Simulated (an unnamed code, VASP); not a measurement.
GaN in VASP and in the unnamed code

```
Ga N
1.0
     4.47238   -0.00387    0.01619
     0.00387   -4.46301    0.00512
    -0.01619    0.00512   -4.48987
Ga N
4 4
Direct
  0.98038 0.50730 0.47578
  0.45054 0.04959 0.62344
  0.48749 0.52915 0.00318
  0.84395 0.03803 0.94688
  0.90140 0.68888 0.74821
  0.27887 0.26808 0.72673
  0.26702 0.75900 0.27641
  0.79035 0.15998 0.19938
```

Change from the starting cell: all atoms moved at random (sigma 0.3 Å a component), cell strained at random (sigma 0.01).

Alike in both runs: task single point; functional PBE; k mesh 6 × 6 × 6; occupations gaussian, width 0.05 eV; no spin polarisation.

|  | VASP | unnamed code |
| --- | --- | --- |
| version | VASP 6.6.1 | unnamed code |
| potentials or method | VASP PAW PBE potentials, release 64 (Ga_d, N), cutoff 520 eV | scalar-relativistic, plane waves, PAW |
| valence electrons in the cell | 72 | 72 |

VASP gave:

| Property | Result |
| --- | --- |
| gap on the k mesh at the Fermi level (eV) | none |
| pressure (GPa) | 91.2 |
| traceless stress, the component that is largest in VASP (GPa) | 77.14 |
| rms of the force components (eV/Å) | 19.039 |

Q: Estimate the unnamed code's values.

A: gap on the k mesh at the Fermi level (eV): none; pressure (GPa): 91.2; traceless stress, the component that is largest in VASP (GPa): 77.34; rms of the force components (eV/Å): 18.984.

Atom by atom the forces differ by 0.223 eV/Å (rms over components). A gap of «none» marks a metal or a gap that the smearing closes. Both programs put the cell under a high pressure, so it lies far from rest at this level. The functional is the same, so the differences come from potentials, cutoffs and numerics.

Noted on VASP's run: the cell as given lies far from equilibrium.

Time and hardware:

- unnamed code: 25 s of wall time on 2 threads of an Arm Neoverse V1, started by `dft run input.yaml --threads 2 --pin off --max-ram 5120MiB --backend cpu --events-out ev --progress --plain --runs-dir out`.

Each run was timed once on a shared host, so it is rough. A time includes anything else that the run computed. The unnamed code was a development build. These times show the scale of the cost.
